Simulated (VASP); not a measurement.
WSe2: single point with PBE+D3(BJ)

System: WSe2, a slab with vacuum.

```
W Se
1.0
     3.28575    0.00000    0.00000
    -1.64288    2.84555    0.00000
     0.00000    0.00000   24.23742
W Se
2 4
Direct
  0.00000 0.00000 0.25516
  0.00000 0.00000 0.58435
  0.33333 0.66667 0.32465
  0.33333 0.66667 0.18566
  0.66667 0.33333 0.65384
  0.66667 0.33333 0.51485
```

This cell differs from its parent crystal: layers slid over each other.

* Program: VASP 6.6.1
* Task: single point
* Functional: PBE
* Dispersion: D3(BJ)
* Potentials or basis: VASP PAW PBE potentials, release 64 (W_sv, Se)
* Cutoff: 400 eV
* k mesh: 9 × 9 × 1
* Occupations: gaussian, width 0.05 eV
* Spin: no spin polarisation
* Dipole correction: yes
* Further INCAR settings: ALGO = Normal; EDIFF = 1e-06; NBANDS = 35; NELMDL = -8

| Property | Result |
| --- | --- |
| Largest force | 0.118 eV/Å |
| Band gap on the k mesh | 1.66 eV (least direct gap 1.67 eV) |
| Dispersion energy per atom | -0.362 eV |

Forces in eV/Å, atoms in the order of the input:
```
W    0.000  0.000  0.024
W    0.000  0.000 -0.024
Se   0.000  0.000  0.118
Se   0.000  0.000 -0.047
Se   0.000  0.000  0.047
Se   0.000  0.000 -0.118
```

Levels at points of the mesh, in eV from the valence-band top:
```csv
k point,band 24,band 25,band 26,band 27,band 28,band 29
"(0.00, 0.00, 0.00)",-1.17,-0.50,-0.32,2.99,2.99,2.99
```

It took 110 s on 1 thread of Intel Xeon 8481C, with other jobs on the host, peak memory 0.31 GiB.

Caveat: the cell differs from its parent crystal (layers slid over each other); spin-orbit coupling is left out, which moves the levels of the heavy elements.
